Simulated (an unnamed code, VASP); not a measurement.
# WSe2: VASP beside the unnamed code

```
W Se
1.0
     3.28569    0.00000    0.00000
    -1.64284    2.84549    0.00000
     0.00000    0.00000   32.00000
W Se
1 2
Direct
  0.00000 0.00000 0.50000
  0.33333 0.66667 0.55264
  0.33333 0.66667 0.44736
```

Alike in both runs: functional PBE; dispersion D3(BJ); k mesh 6 × 6 × 1; occupations gaussian, width 0.1 eV; no spin polarisation.

The unnamed code relaxed the structure, and its values are those at the end. VASP's run is a single point on that final structure, the one shown.

```csv
,VASP,unnamed code
version,VASP 6.6.1,unnamed code
potentials or method,"VASP PAW PBE potentials, release 64 (W_sv, Se), cutoff 400 eV","scalar-relativistic, plane waves, PAW"
valence electrons in the cell,26,46
```

|  | VASP | unnamed code | unnamed code less VASP |
| --- | --- | --- | --- |
| gap on the k mesh at the Fermi level (eV) | 1.65 | 1.65 | -0.001 |
| least direct gap on the mesh (eV) | 1.67 | 1.67 | +0.003 |
| rms of the force components (eV/Å) | 0.025 | 0.003 | -0.0224 |

VASP's potentials hold 26 valence electrons a cell and the unnamed code's 46, so a difference there can come from the potentials and not from the codes. The unnamed code's warnings: dispersion switch in reach.

Neither program's run includes spin-orbit coupling.

Time and hardware:

- unnamed code: 40 s of wall time on 2 threads of an Intel Xeon Platinum 8259CL (Skylake/Cascade Lake), started by `dft run input.yaml --threads 2 --pin off --max-ram 5120MiB --backend cpu --events-out ev --progress --plain --runs-dir out`.

Each time is that of a single run on a host shared with other jobs, which can slow it. The unnamed code's time covers its whole relaxation, of 7 steps. The unnamed code was a development build. These times show the scale of the cost.
